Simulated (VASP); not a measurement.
W, 1 atom in the cell. The structure is tetragonal, space group I4/mmm (No. 139). Conventional cell: a = 2.932 Å, b = 2.932 Å, c = 3.939 Å, α = 90.00°, β = 90.00°, γ = 90.00°. W (site symmetry 4/mmm) has 18 W at 2.86 to 4.15 Å within 4.2 Å. 

```yaml
Program: VASP 6.6.1
Task: single point
Functional: LDA
Potentials_or_basis: VASP PAW LDA potentials, release 64 (W_sv)
Cutoff: 520 eV
k_mesh: 22 × 22 × 22
Occupations: gaussian, width 0.15 eV
Spin: no spin polarisation
Dipole_correction: no
Further_INCAR_settings: ALGO = Fast; EDIFF = 1e-06; NBANDS = 13
```

Potentials or basis: VASP PAW LDA potentials, release 64 (W_sv).

Command:

```sh
$ cat potpaw_LDA.64/W_sv/POTCAR > POTCAR
$ mpirun -np 1 vasp_std > vasp.out
```

Hardware: 1 thread of Intel(R) Xeon(R) Platinum 8488C (Sapphire Rapids) (shared host).

Problem. How long does it take, and how much memory?

Solution. It took 97 s on 1 thread of Intel(R) Xeon(R) Platinum 8488C (Sapphire Rapids) (shared host), peak memory 0.27 GiB. Counts: scf iterations 12, k points 834.
